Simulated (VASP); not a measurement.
# Cu: single point with LDA

The system is Cu.

```
CELL_PARAMETERS angstrom
1.19641 -3.90439 0.00000
1.19641 3.90439 0.00000
0.00000 0.00000 2.43068
ATOMIC_POSITIONS crystal
Cu 0.13387 0.86613 0.25000
Cu 0.86613 0.13387 0.75000
```

```yaml
Program: VASP 6.6.1
Task: single point
Functional: LDA
Potentials_or_basis: VASP PAW LDA potentials, release 64 (Cu_sv_GW)
Cutoff: 820 eV
k_mesh: 12 × 12 × 12
Occupations: fermi-dirac, width 0.15 eV
Spin: no spin polarisation
```

* Pressure: -0.3 GPa
* Largest force: 0.024 eV/Å
* Band gap on the k mesh: zero (bands 19 and 20 overlap by 5.66 eV)

Forces in eV/Å, atoms in the order of the input:
```
Cu   0.000  0.024  0.000
Cu   0.000 -0.024  0.000
```

Stress tensor (GPa, compression positive):
```
-0.38  0.00  0.00
 0.00 -0.52  0.00
 0.00  0.00 -0.03
```

Levels at points of the mesh, in eV from the Fermi level:
```tsv
k point	band 16	band 17	band 18	band 19	band 20	band 21	band 22	band 23
(0.00, 0.00, 0.00)	-2.11	-1.89	-1.74	-1.47	-0.19	5.09	15.14	18.97
(0.50, 0.00, 0.00)	-2.64	-2.22	-1.71	-0.48	1.37	2.55	7.22	13.30
(0.50, 0.50, 0.00)	-2.43	-2.41	-1.99	-1.63	-1.56	14.06	15.84	15.99
(0.00, 0.00, 0.50)	-2.88	-1.76	-1.76	0.03	0.03	8.47	8.47	9.79
(0.50, 0.00, 0.50)	-1.89	-1.28	-1.28	3.76	3.76	7.75	7.75	10.02
(0.50, 0.50, 0.50)	-2.07	-1.60	-1.60	-1.11	-1.11	3.94	3.94	18.42
```

It took 7.2 min on 1 thread of Intel(R) Xeon(R) Platinum 8375C CPU @ 2.90GHz (Ice Lake), on a shared host, peak memory 0.44 GiB.
